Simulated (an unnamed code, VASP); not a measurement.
## Two plane-wave programs on SnO2

POSCAR

```
SnO2
1.0
    4.7602164758      0.0000000000      0.0000000000
    0.0000000000      4.7602164758      0.0000000000
    0.0000000000      0.0000000000      3.2005650987
Sn O
2 4
Direct
   -0.0420148960      0.0000000000     -0.0624889649
    0.5000000000      0.5000000000      0.5000000000
    0.3058934984      0.3058934984      0.0000000000
    0.1941065016      0.8058934984      0.5000000000
    0.6941065016      0.6941065016      0.0000000000
    0.8058934984      0.1941065016      0.5000000000
```

INCAR.step1

```
ALGO     = Normal         # electronic algorithm
EDIFF    = 1E-4           # SCF threshold, eV
ENCUT    = 520            # plane-wave cutoff, eV
GGA      = PE             # functional
ISMEAR   = 0              # smearing method
LASPH    = True           # aspherical terms in the spheres
LCHARG   = False          # write CHGCAR
LREAL    = False          # projectors in reciprocal space
LWAVE    = True           # write WAVECAR
NBANDS   = 35             # bands
NELM     = 80             # most SCF steps
PREC     = Accurate       # precision mode
SIGMA    = 0.05           # smearing width, eV
```

INCAR.step2

```
ALGO     = Normal         # electronic algorithm
EDIFF    = 1E-7           # SCF threshold, eV
ENCUT    = 520            # plane-wave cutoff, eV
ISIF     = 2              # what is computed and relaxed
ISMEAR   = 0              # smearing method
ISTART   = 1            
LASPH    = True           # aspherical terms in the spheres
LCHARG   = True           # write CHGCAR
LELF     = True           # ELF
LMIXTAU  = True         
LREAL    = False          # projectors in reciprocal space
LVHAR    = True         
LWAVE    = False          # write WAVECAR
METAGGA  = R2SCAN         # meta-GGA
NBANDS   = 35             # bands
NELM     = 80             # most SCF steps
PREC     = Accurate       # precision mode
SIGMA    = 0.05           # smearing width, eV
```

File KPOINTS:

```
k-points
0
Gamma
  6 6 8
```

Input for the unnamed code:

```yaml
crystal:
  lattice:
    - [4.7602164758, 0.0, 0.0]
    - [0.0, 4.7602164758, 0.0]
    - [0.0, 0.0, 3.2005650987]
  atoms:
    - { symbol: Sn, position: [-0.042014896, 0.0, -0.0624889649] }
    - { symbol: Sn, position: [0.5, 0.5, 0.5] }
    - { symbol: O, position: [0.3058934984, 0.3058934984, 0.0] }
    - { symbol: O, position: [0.1941065016, 0.8058934984, 0.5] }
    - { symbol: O, position: [0.6941065016, 0.6941065016, 0.0] }
    - { symbol: O, position: [0.8058934984, 0.1941065016, 0.5] }
basis:
  ecutwfc: 500
kpoints:
  mp_grid: { grid: [6, 6, 8] }
hamiltonian:
  xc: r2scan
scf:
  occupations: { method: gaussian, width: 0.05 }
output:
  forces: true
  stress: true
  eigenvalues: true
```

Alike in both runs: task single point; functional r2SCAN; k mesh 6 × 6 × 8; occupations gaussian, width 0.05 eV; no spin polarisation.

```csv
,VASP,unnamed code
version,VASP 6.6.1,unnamed code
potentials or method,"VASP PAW PBE potentials, release 64 (Sn_d, O)","scalar-relativistic, plane waves, PAW"
plane-wave cutoff (eV),520,500
valence electrons in the cell,52,52
```

```csv
,VASP,unnamed code,unnamed code less VASP
gap on the k mesh at the Fermi level (eV),1.43,1.41,-0.014
least direct gap on the mesh (eV),1.43,1.41,-0.014
pressure (GPa),7.1,5.9,-1.12
"traceless stress, the component that is largest in VASP (GPa)",-6.90,-6.84,+0.067
rms of the force components (eV/Å),2.154,2.115,-0.0391
```

VASP's potentials were made for PBE, not for r2SCAN. Atom by atom the forces differ by 0.048 eV/Å (rms over components). The functional is the same, so the differences come from potentials, cutoffs and numerics.

How long it took:

- unnamed code: 37 s of wall time on 2 threads of an Arm Neoverse V2, started by `dft run input.yaml --threads 2 --pin off --max-ram 5120MiB --backend cpu --events-out ev --progress --plain --runs-dir out`.

Each time is that of a single run on a host shared with other jobs, which can slow it. A run may also have computed things that aren't shown. The unnamed code was a development build. These times show the scale of the cost.
